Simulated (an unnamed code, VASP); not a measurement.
## One calculation of Ta4In3, two programs

INCAR

```
PREC     = Accurate       # precision mode
ENCUT    = 500            # plane-wave cutoff, eV
EDIFF    = 1E-7           # SCF threshold, eV
ISMEAR   = 0              # smearing method
SIGMA    = 0.1            # smearing width, eV
LREAL    = False          # projectors in reciprocal space
LASPH    = True           # aspherical terms in the spheres
NELM     = 120            # most SCF steps
ALGO     = Normal         # electronic algorithm
ISIF     = 3              # what is computed and relaxed
LWAVE    = False          # write WAVECAR
LCHARG   = False          # write CHGCAR
GGA      = PE             # functional
IBRION   = 2              # ionic algorithm
NSW      = 100            # ionic steps
EDIFFG   = -0.01          # ionic threshold
GGA_COMPAT= False        
NELMIN   = 4
```

The input KPOINTS:

```
Automatic mesh
0
Gamma
  6 6 6
```

Contents of POSCAR:

```
Ta4In3
1.0
    5.4955296277      0.0000000000      0.0000000000
   -2.7477648138      4.7592682648      0.0000000000
    0.0000000000      0.0000000000      5.2326136983
Ta In
4 3
Direct
    0.0000000000      0.0000000000      0.7350879452
    0.0000000000      0.0000000000      0.2649120548
    0.3333333333      0.6666666667      0.5000000000
    0.6666666667      0.3333333333      0.5000000000
    0.5000000000      0.0000000000      0.0000000000
    0.5000000000      0.5000000000      0.0000000000
    0.0000000000      0.5000000000      0.0000000000
```

Input for the unnamed code:

```yaml
crystal:
  lattice:
    - [5.4955296277, 0.0, 0.0]
    - [-2.7477648138, 4.7592682648, 0.0]
    - [0.0, 0.0, 5.2326136983]
  atoms:
    - { symbol: Ta, position: [0.0, 0.0, 0.7350879452] }
    - { symbol: Ta, position: [0.0, 0.0, 0.2649120548] }
    - { symbol: Ta, position: [0.3333333333, 0.6666666667, 0.5] }
    - { symbol: Ta, position: [0.6666666667, 0.3333333333, 0.5] }
    - { symbol: In, position: [0.5, 0.0, 0.0] }
    - { symbol: In, position: [0.5, 0.5, 0.0] }
    - { symbol: In, position: [0.0, 0.5, 0.0] }
basis:
  ecutwfc: 420
kpoints:
  mp_grid: { grid: [6, 6, 6] }
hamiltonian:
  xc: pbe
scf:
  occupations: { method: gaussian, width: 0.1 }
output:
  forces: true
  stress: true
  eigenvalues: true
relax:
  adjacent_minimum: "off"
  f_tol: 0.01
  max_steps: 80
  cell: { stress_tol: 0.05 }
```

Alike in both runs: task relaxation of cell and atoms; functional PBE; k mesh 6 × 6 × 6; occupations gaussian, width 0.1 eV; no spin polarisation.

|  | VASP | unnamed code |
| --- | --- | --- |
| version | VASP 6.6.1 | unnamed code |
| potentials or method | VASP PAW PBE potentials, release 64 (Ta_pv, In_d) | scalar-relativistic, plane waves, PAW |
| plane-wave cutoff (eV) | 500 | 420 |
| valence electrons in the cell | 83 | 91 |

```csv
,VASP,unnamed code,unnamed code less VASP
"gap on the k mesh at the Fermi level, each at its own relaxed structure (eV)",none,none,-
relaxed volume (Å³/atom),19.52,19.52,0.000
relaxed length of the cell vector where the two differ most in proportion (Å),5.470,5.470,0.0000
```

A gap of «none» marks a metal or a gap that the smearing closes. VASP's potentials hold 83 valence electrons a cell and the unnamed code's 91, so a difference there can come from the potentials and not from the codes.

Neither program's run includes spin-orbit coupling.

How long it took:

- unnamed code: 54 s of wall time on 1 thread of an Intel Xeon Platinum 8375C (Ice Lake), started by `dft run input.yaml --threads 1 --pin off --max-ram 2560MiB --backend cpu --events-out ev --progress --plain --runs-dir out`.

Each run was timed once on a shared host, so it is rough. The unnamed code's time covers its whole relaxation, of 6 steps. The unnamed code was a development build.
